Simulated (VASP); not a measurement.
# MnHg (P4/mmm) in VASP: single point with PBE

Aim: the single point of MnHg with PBE.

All numbers are computed with VASP 6.6.1; they aren't measurements. Logs are shortened: lines on timing, memory, paths and dates and some standing lists are left out, and cuts for length are marked.

**1. The cell of the first run**

It takes space group P4/mmm (No. 123, tetragonal). Conventional cell: a = 3.205 Å, b = 3.205 Å, c = 3.547 Å, α = 90.00°, β = 90.00°, γ = 90.00°. Within 3.8 Å of Mn (site symmetry 4/mmm) lie 8 Hg at 2.88 Å and 6 Mn at 3.20 to 3.55 Å. Hg (site symmetry 4/mmm) has 8 Mn at 2.88 Å and 6 Hg at 3.20 to 3.55 Å within 3.8 Å.

**2. Single point, PBE, non-collinear spin, typed start, spin-orbit coupling (stretched by +7 % along [0.0, 0.0, 1.0] at fixed volume)**

Contents of INCAR:

```
SYSTEM = MnHg
  PREC = Accurate
  ENCUT = 520
  EDIFF = 1E-6
  ISMEAR = -1
  SIGMA = 0.1
  LREAL = .False.
  LASPH = .True.
  NELM = 150
  ALGO = Normal
  ISIF = 2
  LWAVE = .False.
  LCHARG = .True.
  MAGMOM = 2.687 2.687 0 0 0 0
  LORBIT = 11
  LSORBIT = .True.
  GGA_COMPAT = .False.
  LORBMOM = .True.
  LMAXMIX = 4
  GGA = PE
  LVHAR = .True.
  NBANDS = 37
```

Contents of KPOINTS:

```
regular mesh
0
Gamma
  9 9 9
  0 0 0
```

Contents of POSCAR:

```
MnHg
1.0
    3.2047314610      0.0000000000      0.0000000000
    0.0000000000      3.2047314610      0.0000000000
    0.0000000000      0.0000000000      3.5470500000
Mn Hg
1 1
Direct
    0.5000000000      0.5000000000      0.5000000000
    0.0000000000      0.0000000000      0.0000000000
```

Potentials or basis: VASP PAW PBE potentials, release 64 (Mn_pv, Hg).

The run is started by

```console
$ cat potpaw_PBE.64/Mn_pv/POTCAR potpaw_PBE.64/Hg/POTCAR > POTCAR
$ mpirun -np 1 vasp_ncl > vasp.out
```

OUTCAR:

```text
SYSTEM = MnHg
   PREC = Accurate
   ENCUT = 520
   EDIFF = 1E-6
   ISMEAR = -1
   LREAL = .False.
   LASPH = .True.
   NELM = 150
   ISIF = 2
   LORBIT = 11
   LSORBIT = .True.
   GGA = PE

 ion  position               nearest neighbor table
   1  0.500  0.500  0.500-   2 2.88   2 2.88   2 2.88   2 2.88   2 2.88   2 2.88   2 2.88   2 2.88

   2  0.000  0.000  0.000-   1 2.88   1 2.88   1 2.88   1 2.88   1 2.88   1 2.88   1 2.88   1 2.88

  LATTYP: Found a simple tetragonal cell.
 ALAT       =     3.2047314610
 C/A-ratio  =     1.1068166064

  Lattice vectors:

 A1 = (   3.2047314610,   0.0000000000,   0.0000000000)
 A2 = (   0.0000000000,   3.2047314610,   0.0000000000)
 A3 = (   0.0000000000,   0.0000000000,   3.5470500000)

Analysis of symmetry for initial positions (statically):
=====================================================================
 Subroutine PRICEL returns:
 Original cell was already a primitive cell.

 Routine SETGRP: Setting up the symmetry group for a
 simple tetragonal supercell.

 Subroutine GETGRP returns: Found 16 space group operations
 (whereof 16 operations were pure point group operations)
 out of a pool of 16 trial point group operations.

The static configuration has the point symmetry D_4h.

Analysis of symmetry for dynamics (positions and initial velocities):
=====================================================================
 Subroutine PRICEL returns:
 Original cell was already a primitive cell.

 Routine SETGRP: Setting up the symmetry group for a
 simple tetragonal supercell.

 Subroutine GETGRP returns: Found 16 space group operations
 (whereof 16 operations were pure point group operations)
 out of a pool of 16 trial point group operations.

The dynamic configuration has the point symmetry D_4h.

Analysis of structural, dynamic, and magnetic symmetry:
=====================================================================
 Subroutine PRICEL returns:
 Original cell was already a primitive cell.

 Routine SETGRP: Setting up the symmetry group for a
 simple tetragonal supercell.

 Subroutine GETGRP returns: Found  4 space group operations
 (whereof  4 operations were pure point group operations)
 out of a pool of 16 trial point group operations.

The overall configuration has the point symmetry C_2h.

 Subroutine INISYM returns: Found  4 space group operations
 (whereof  4 operations are pure point group operations),
 and found     1 'primitive' translations

----------------------------------------------------------------------------------------

                                     Primitive cell

  volume of cell :      36.4293

  direct lattice vectors                    reciprocal lattice vectors
     3.204731461  0.000000000  0.000000000     0.312038625  0.000000000  0.000000000
     0.000000000  3.204731461  0.000000000     0.000000000  0.312038625  0.000000000
     0.000000000  0.000000000  3.547050000     0.000000000  0.000000000  0.281924416

  length of vectors
     3.204731461  3.204731461  3.547050000     0.312038625  0.312038625  0.281924416

  position of ions in fractional coordinates (direct lattice)
     0.500000000  0.500000000  0.500000000
     0.000000000  0.000000000  0.000000000

  ion indices of the primitive-cell ions
   primitive index   ion index
                 1           1
                 2           2

----------------------------------------------------------------------------------------

 KPOINTS: regular mesh

Automatic generation of k-mesh.
 Grid dimensions read from file:
 generate k-points for:    9    9    9

 Generating k-lattice:

  Cartesian coordinates                     Fractional coordinates (reciprocal lattice)
     0.034670958  0.000000000  0.000000000     0.111111111  0.000000000  0.000000000
     0.000000000  0.034670958  0.000000000     0.000000000  0.111111111  0.000000000
     0.000000000  0.000000000  0.031324935     0.000000000  0.000000000  0.111111111

  Length of vectors
     0.034670958  0.034670958  0.031324935

  Shift w.r.t. Gamma in fractional coordinates (k-lattice)
     0.000000000  0.000000000  0.000000000

 Subroutine IBZKPT returns following result:
 ===========================================

 Found    205 irreducible k-points:

 Following reciprocal coordinates:
            Coordinates               Weight
  0.000000  0.000000  0.000000      1.000000
  0.111111  0.000000  0.000000      4.000000
  0.222222  0.000000  0.000000      4.000000
  0.333333  0.000000  0.000000      4.000000
  0.444444  0.000000  0.000000      4.000000
  0.111111  0.111111  0.000000      2.000000
[... 16 lines left out ...]
 -0.333333  0.444444  0.000000      4.000000
  0.444444  0.444444  0.000000      2.000000
 [... further k-points ...]
[... 25 lines left out ...]
   ISYM   =      2    0-nonsym 1-usesym 2-fastsym
   POTIM  = 0.5000    time-step for ionic-motion
   TEBEG  =    0.0;   TEEND  =   0.0 temperature during run
   PSTRESS=    0.0 pullay stress
   NELECT =      25.0000    total number of electrons
   NUPDOWN=      -1.0000    fix difference up-down
   EMIN   =  10.00;   EMAX   =-10.00  energy-range for DOS
   EFERMI =   0.00;   METHOD = LEGACY
   ISMEAR =    -1;   SIGMA  =   0.10  broadening in eV -4-tet -1-fermi 0-gaus
   EFERMI_NEDOS =   21; number of points for ismear=-14 and -15
   IALGO  =     38    algorithm
   IMIX   =      4    mixing-type and parameters
     AMIX     =   0.40;   BMIX     =  1.00
     AMIX_MAG =   1.60;   BMIX_MAG =  1.00
  volume/ion in A,a.u.               =      18.21       122.92
  Fermi-wavevector in a.u.,A,eV,Ry     =   1.444014  2.728790 28.370534  2.085175
  Thomas-Fermi vector in A             =   2.562356
   LORBIT       =     11    0 simple, 1 ext, 2 COOP (PROOUT), +10 PAW based schemes
   GGA     = PE    functional components
   LHFCALC =     F    Hartree Fock is set to
   AEXX    =    0.0000 exact exchange contribution
   IVDW    =     0    specifies the selected vdW correction
   LEPSILON=     F    determine dielectric tensor
   LRPA    =     F    only Hartree local field effects (RPA)
  energy-cutoff  :      520.00
  volume of cell :       36.43
 maximum number of plane-waves:      1996
   NGX = 11   NGY = 11   NGZ = 13

 number of electron      25.0000027 magnetization       2.7281805      2.7281805     -0.0000000

 number of electron      25.0000027 magnetization       2.7281751      2.7281751      0.0000000

 Free energy of the ion-electron system (eV)
  ---------------------------------------------------
  ext. energy  EPLUGINS =         0.00000000
  ---------------------------------------------------
  free energy    TOTEN  =        -8.85852731 eV

  energy without entropy =       -8.80734519  energy(sigma->0) =       -8.83293625

 E-fermi :   5.4972     XC(G=0): -11.6833

 val. band max:        5.4851012313   @ k =   0.0000   0.4444   0.1111
 cond. band min:       5.5001435885   @ k =   0.0000   0.2222   0.2222
 fundamental gap:      0.0150423572
 Fermi energy:         5.4971974268

 k-point     1 :       0.0000    0.0000    0.0000
  band No.  band energies     occupation
      1     -45.1087      1.00000
      2     -44.6777      1.00000
      3     -44.1963      1.00000
      4     -40.9271      1.00000
      5     -40.5108      1.00000
      6     -40.1928      1.00000
[... 949 lines left out ...]
     36      15.4019      0.00000
     37      16.0958      0.00000

 [... further k-points ...]

------------------------ aborting loop because EDIFF is reached ----------------------------------------

  FORCE on cell =-STRESS in cart. coord.  units (eV):
  Direction    XX          YY          ZZ          XY          YZ          ZX
  --------------------------------------------------------------------------------------
  -------------------------------------------------------------------------------------
  Total       -0.0116660     -0.0116660     -0.0336320      0.0010746      0.0000371     -0.0000372
  in kB       -0.5130772     -0.5130772     -1.4791509      0.0472631      0.0016332     -0.0016361
  external PRESSURE =      -0.8351018 kB  Pullay stress =       0.0000000 kB

 VOLUME and BASIS-vectors are now :
 -----------------------------------------------------------------------------
  energy-cutoff  :      520.00
  volume of cell :       36.43
      direct lattice vectors                 reciprocal lattice vectors
     3.204731461  0.000000000  0.000000000     0.312038625  0.000000000  0.000000000
     0.000000000  3.204731461  0.000000000     0.000000000  0.312038625  0.000000000
     0.000000000  0.000000000  3.547050000     0.000000000  0.000000000  0.281924416

 POSITION                                       TOTAL-FORCE (eV/Angst)
 -----------------------------------------------------------------------------------
      1.60237      1.60237      1.77353         0.000000      0.000000      0.000000
      0.00000      0.00000      0.00000         0.000000      0.000000      0.000000
 -----------------------------------------------------------------------------------
    total drift:                                0.000000     -0.000000     -0.000000

  FREE ENERGIE OF THE ION-ELECTRON SYSTEM (eV)
  ---------------------------------------------------
  free  energy   TOTEN  =        -8.8585273143 eV

  energy  without entropy=       -8.8073451886  energy(sigma->0) =       -8.83293625

 orbital moment (x)

 # of ion     p       d       tot
 ----------------------------------------
  1         0.000  -0.001  -0.001
  2         0.006   0.005   0.011
 ----------------------------------------
            0.006   0.004   0.010

 orbital moment (y)

 # of ion     p       d       tot
 ----------------------------------------
  1         0.000  -0.001  -0.001
  2         0.006   0.005   0.011
 ----------------------------------------
            0.006   0.004   0.010

 orbital moment (z)

 # of ion     p       d       tot
 ----------------------------------------
  1         0.000  -0.000  -0.000
  2         0.000   0.000   0.000
 ----------------------------------------
            0.000  -0.000   0.000

 Spin-Orbit-Coupling matrix elements

 Ion:    1  E_soc:     -0.0292925
 l=   1
     0.0000000    -0.0036018    -0.0035966
    -0.0036018     0.0000000    -0.0036018
    -0.0035966    -0.0036018     0.0000000
 l=   2
     0.0000000    -0.0002740     0.0000000    -0.0002740    -0.0012529
    -0.0002740     0.0000000    -0.0006159    -0.0003519    -0.0002308
     0.0000000    -0.0006159     0.0000000    -0.0006159     0.0000000
    -0.0002740    -0.0003519    -0.0006159     0.0000000    -0.0002308
    -0.0012529    -0.0002308     0.0000000    -0.0002308     0.0000000
 l=   3
     0.0000000     0.0000000     0.0000000     0.0000000     0.0000000     0.0000000     0.0000000
     0.0000000     0.0000000     0.0000000     0.0000000     0.0000000     0.0000000     0.0000000
     0.0000000     0.0000000     0.0000000     0.0000000     0.0000000     0.0000000     0.0000000
     0.0000000     0.0000000     0.0000000     0.0000000     0.0000000     0.0000000     0.0000000
     0.0000000     0.0000000     0.0000000     0.0000000     0.0000000     0.0000000     0.0000000
     0.0000000     0.0000000     0.0000000     0.0000000     0.0000000     0.0000000     0.0000000
     0.0000000     0.0000000     0.0000000     0.0000000     0.0000000     0.0000000     0.0000000

 Ion:    2  E_soc:     -0.6658660
 l=   1
     0.0000000    -0.0397726    -0.0384876
    -0.0397726     0.0000000    -0.0397726
    -0.0384876    -0.0397726     0.0000000
 l=   2
     0.0000000    -0.0148604     0.0000000    -0.0148604    -0.0563567
    -0.0148604     0.0000000    -0.0427074    -0.0148650    -0.0142716
     0.0000000    -0.0427074     0.0000000    -0.0427074     0.0000000
    -0.0148604    -0.0148650    -0.0427074     0.0000000    -0.0142716
    -0.0563567    -0.0142716     0.0000000    -0.0142716     0.0000000
 l=   3
     0.0000000     0.0000000     0.0000000     0.0000000     0.0000000     0.0000000     0.0000000
     0.0000000     0.0000000     0.0000000     0.0000000     0.0000000     0.0000000     0.0000000
     0.0000000     0.0000000     0.0000000     0.0000000     0.0000000     0.0000000     0.0000000
     0.0000000     0.0000000     0.0000000     0.0000000     0.0000000     0.0000000     0.0000000
     0.0000000     0.0000000     0.0000000     0.0000000     0.0000000     0.0000000     0.0000000
     0.0000000     0.0000000     0.0000000     0.0000000     0.0000000     0.0000000     0.0000000
     0.0000000     0.0000000     0.0000000     0.0000000     0.0000000     0.0000000     0.0000000

 total charge

# of ion       s       p       d       tot
------------------------------------------
    1        0.249   6.171   4.984  11.404
    2        0.812   0.528   9.255  10.595
--------------------------------------------------
tot          1.061   6.699  14.239  21.998

 magnetization (x)

# of ion       s       p       d       tot
------------------------------------------
    1        0.019   0.010   2.646   2.675
    2       -0.031  -0.043   0.033  -0.042
--------------------------------------------------
tot         -0.013  -0.033   2.678   2.632

 magnetization (y)

# of ion       s       p       d       tot
------------------------------------------
    1        0.019   0.010   2.646   2.675
    2       -0.031  -0.043   0.033  -0.042
--------------------------------------------------
tot         -0.013  -0.033   2.678   2.632

 magnetization (z)

# of ion       s       p       d       tot
------------------------------------------
    1        0.000   0.000   0.000   0.000
    2        0.000   0.000   0.000   0.000
--------------------------------------------------
tot          0.000   0.000   0.000   0.000
```

It took 37 min on 1 thread of Intel Xeon 8259CL, shared host; peak memory 0.51 GiB.

Results:

- Free energy: -8.8585 eV
- Pressure: -0.1 GPa
- Net moment: 3.86 μB per cell
- Valence electrons inside the program's atomic spheres: Mn 11.40; Hg 10.60

Moments on the atoms (μB; x, y, z):
```
Mn   2.67  2.67  0.00
Hg  -0.04 -0.04  0.00
```
